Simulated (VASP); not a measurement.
Runs of VASP 6.6.1 on CdH2. The structure is that of space group Fm-3m (No. 225), or close to it. The cells are those of the table. 

```tsv
task	level	cell	k mesh	cutoff (eV)	grid for exact exchange (PRECFOCK)	share of exact exchange	screening parameter	gap on the mesh (eV)	pressure (GPa)	relaxed volume (Å³/atom)
relaxation of cell and atoms	PBE	relaxed from a = 3.082 Å, angles 60.0°, 3 atoms	10 × 10 × 10	500	-	-	-	none	0.0	10.90
single point	HSE06	a = 3.574 Å, angles 60.0°, 3 atoms	6 × 6 × 6	400	Normal	0.25	0.2079 1/Å	none	0.3	-
relaxation of cell and atoms	r2SCAN	relaxed from a = 3.608 Å, angles 60.0°, 3 atoms	8 × 8 × 8	550	-	-	-	none	0.0	(a)
single point	PBE	a = 3.608 Å, angles 60.0°, 3 atoms	10 × 10 × 10	500	-	-	-	none	0.2	-
single point	r2SCAN	a = 3.574 Å, angles 60.0°, 3 atoms	8 × 8 × 8	550	-	-	-	none	(b)	-
```

Alike in all rows: potentials or basis VASP PAW PBE potentials, release 64 (Cd, H); no spin polarisation; smearing fermi-dirac 0.02 eV.

Question: Estimate the missing entries.

Answer: (a) 10.82; (b) 0.4.

Caveats: the structure was generated, so it needn't be the stable form of CdH2; the PAW data sets were made with another functional, which shifts forces and pressure a little (at least some runs); the volume moved by over 15 % at a fixed basis, so the end points are rough (at least some runs).

A k mesh can miss the band edges, and the runs leave out spin-orbit coupling on Cd.

A gap of «none» marks levels without a gap at the run's occupations.

Wall time of the runs with 3 atoms in the input: PBE cell relaxation, 39 s; PBE single point, 40 s; r2SCAN single point, 68 s; r2SCAN cell relaxation, 2.5 min; HSE06 single point, 19 min. They ran on one MPI rank of Intel Xeon (Emerald Rapids) or Intel Xeon 8481C. Launch command: `mpirun -np 1 vasp_std > vasp.out`. This isn't a like-for-like benchmark. The hosts were shared with other jobs, which can slow a run.
